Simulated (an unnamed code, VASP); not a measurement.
One calculation of HfTe5Mo, two programs

```
Hf Te Mo
1.0
     3.70000    0.00000    0.00000
    -1.85000    3.20429    0.00000
     0.00000    0.00000   16.90000
Hf Te Mo
1 5 1
Direct
  0.00000 0.00000 0.00000
  0.33333 0.66667 0.10400
  0.66667 0.33333 0.89600
  0.00000 0.00000 0.29900
  0.00000 0.00000 0.51200
  0.33333 0.66667 0.70400
  0.33333 0.66667 0.40500
```

Alike in both runs: task relaxation of cell and atoms; functional PBE; k mesh 5 × 5 × 1; occupations gaussian, width 0.2 eV; no spin polarisation.

|  | VASP | unnamed code |
| --- | --- | --- |
| version | VASP 6.6.1 | unnamed code |
| potentials or method | VASP PAW PBE potentials, release 64 (Hf_pv, Te, Mo_sv) | scalar-relativistic, plane waves, PAW |
| plane-wave cutoff (eV) | 500 | 420 |
| valence electrons in the cell | 54 | 120 |

```tsv
	VASP	unnamed code	unnamed code less VASP
gap on the k mesh at the Fermi level, each at its own relaxed structure (eV)	none	none	-
relaxed volume (Å³/atom)	28.11	28.38	+0.271
relaxed length of the cell vector where the two differ most in proportion (Å)	16.904	17.179	+0.2751
```

A gap of «none» marks a metal or a gap that the smearing closes. VASP's potentials hold 54 valence electrons a cell and the unnamed code's 120, so a difference there can come from the potentials and not from the codes.

The k mesh is coarse, so the values compare programs but aren't converged. Spin-orbit coupling is off throughout.

Cost of the runs:

|  | VASP | unnamed code |
| --- | --- | --- |
| wall time | not given | 59 s |
| run on | 1 core | 1 thread |
| processor | AMD EPYC 7R43 (Zen 3) | Intel Xeon Platinum 8259CL (Skylake/Cascade Lake) |
| launch command | `mpirun -np 1 vasp_std > vasp.out` | `dft run input.yaml --threads 1 --pin off --max-ram 2560MiB --backend cpu --events-out ev --progress --plain --runs-dir out` |

Each run was timed once on a shared host, so it is rough. The unnamed code's time covers its whole relaxation, of 7 steps. The unnamed code was a development build.
